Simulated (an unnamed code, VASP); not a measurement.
**CsBr: VASP beside the unnamed code**

```
CELL_PARAMETERS angstrom
4.24017 0.01060 0.01060
0.01060 4.24017 0.01060
0.01060 0.01060 4.24017
ATOMIC_POSITIONS crystal
Cs 0.00000 0.00000 0.00000
Br 0.50000 0.50000 0.50000
```

Change from the starting cell: equal xy, yz and zx engineering shears of +0.5 %.

Alike in both runs: functional PBEsol; k mesh 6 × 6 × 6; non-collinear spin, spin-orbit coupling.

The unnamed code relaxed the structure, and its values are those at the end. VASP's run is a single point on that final structure, the one shown.

|  | VASP | unnamed code |
| --- | --- | --- |
| version | VASP 6.6.1 | unnamed code |
| potentials or method | VASP PAW PBE potentials, release 64 (Cs_sv, Br), cutoff 500 eV | all-electron LAPW |
| occupations | gaussian, width 0.01 eV | fixed |

|  | VASP | unnamed code | unnamed code less VASP |
| --- | --- | --- | --- |
| pressure (GPa) | 0.1 | 0.0 | -0.05 |

VASP's potentials were made for PBE, not for PBEsol. The unnamed code ran all-electron here, and VASP with PAW potentials.

How long it took:

- unnamed code: 79 s of wall time on 1 thread of an Arm Neoverse V2, started by `dft run input.yaml --threads 1 --pin off --max-ram 3072MiB --backend cpu --events-out ev --progress --plain --runs-dir out`.

Each run was timed once on a shared host, so it is rough. The unnamed code's time covers its whole relaxation. The unnamed code was a development build. These times show the scale of the cost.
